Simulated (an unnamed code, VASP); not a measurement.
One calculation of Sn2Ge3, two programs

```
Sn Ge
1.0
     4.20650    0.00000    0.00000
     0.00000    4.20650    0.00000
     0.00000    0.00000    7.07671
Sn Ge
2 3
Direct
  0.00000 0.50000 0.50000
  0.50000 0.00000 0.50000
  0.50000 0.50000 0.82283
  0.50000 0.50000 0.17717
  0.00000 0.00000 0.00000
```

Alike in both runs: functional PBE; k mesh 10 × 10 × 6; occupations gaussian, width 0.1 eV; no spin polarisation.

The unnamed code relaxed the structure, and its values are those at the end. VASP's run is a single point on that final structure, the one shown.

|  | VASP | unnamed code |
| --- | --- | --- |
| version | VASP 6.6.1 | unnamed code |
| potentials or method | VASP PAW PBE potentials, release 64 (Sn_d, Ge_d) | scalar-relativistic, plane waves, PAW |
| plane-wave cutoff (eV) | 520 | 420 |
| valence electrons in the cell | 70 | 70 |

```tsv
	VASP	unnamed code	unnamed code less VASP
gap on the k mesh at the Fermi level (eV)	none	none	-
pressure (GPa)	0.0	0.0	+0.02
```

A gap of «none» marks a metal or a gap that the smearing closes.

Time and hardware:

|  | unnamed code | VASP |
| --- | --- | --- |
| wall time | 231 s | not given |
| run on | 1 thread | 1 core |
| processor | Arm Neoverse V1 | Intel Xeon 8259CL |
| launch command | `dft run input.yaml --threads 1 --pin off --max-ram 2560MiB --backend cpu --events-out ev --progress --plain --runs-dir out` | `mpirun -np 1 vasp_std > vasp.out` |

Each run was timed once on a shared host, so it is rough. The unnamed code's time covers its whole relaxation, of 7 steps. The unnamed code was a development build.
